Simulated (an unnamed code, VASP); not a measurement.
## NaI in VASP and in the unnamed code

INCAR

```
SYSTEM = NaI
ALGO = Normal
EDIFF = 1E-6
ENCUT = 520
GGA = PE
ISIF = 2
ISMEAR = -1
LASPH = .TRUE.
LCHARG = .FALSE.
LREAL = .FALSE.
LWAVE = .FALSE.
NBANDS = 14
NELM = 100
PREC = Accurate
SIGMA = 0.05
```

File KPOINTS:

```
k-points
0
G
  10 10 10
  0 0 0
```

POSCAR

```
NaI
1.0
    0.0000000000      3.5813786082      3.5813786082
    3.5813786082      0.0000000000      3.5813786082
    3.5813786082      3.5813786082      0.0000000000
Na I
1 1
Direct
    0.0000000000      0.0000000000      0.0000000000
    0.2500000000      0.2500000000      0.2500000000
```

Input for the unnamed code:

```yaml
crystal:
  lattice:
    - [0.0, 3.5813786082, 3.5813786082]
    - [3.5813786082, 0.0, 3.5813786082]
    - [3.5813786082, 3.5813786082, 0.0]
  atoms:
    - { symbol: Na, position: [0.0, 0.0, 0.0] }
    - { symbol: I, position: [0.25, 0.25, 0.25] }
kpoints:
  mp_grid: { grid: [10, 10, 10] }
  band_path:
    path:
      - [0.0, 0.0, 0.0]
      - [-0.5, -0.5, 0.0]
      - [-0.375, -0.375, 0.25]
      - [-0.375, 0.0, 0.375]
      - [0.0, 0.0, 0.0]
      - [0.0, 0.0, 0.5]
      - [-0.5, -0.25, 0.25]
      - [-0.5, -0.5, 0.0]
    npoints: 8
scf:
  occupations: { method: fermi_dirac, width: 0.05 }
hamiltonian:
  xc: pbe
  pseudopotentials: { kind: all_electron, lapw: { basis_error: 0.001 } }
output:
  forces: true
  stress: true
  eigenvalues: true
  populations: true
  dos: { projected: true, de: 0.2, e_range: [-14, 8] }
```

Alike in both runs: task single point; functional PBE; k mesh 10 × 10 × 10; occupations fermi-dirac, width 0.05 eV; no spin polarisation.

|  | VASP | unnamed code |
| --- | --- | --- |
| version | VASP 6.6.1 | unnamed code |
| potentials or method | VASP PAW PBE potentials, release 64 (Na_pv, I), cutoff 520 eV | all-electron LAPW, scalar-relativistic |

```tsv
	VASP	unnamed code	unnamed code less VASP
gap on the k mesh at the Fermi level (eV)	3.77	3.77	+0.003
pressure (GPa)	0.0	0.0	0.00
```

The unnamed code ran all-electron here, and VASP with PAW potentials.

Neither program's run includes spin-orbit coupling.
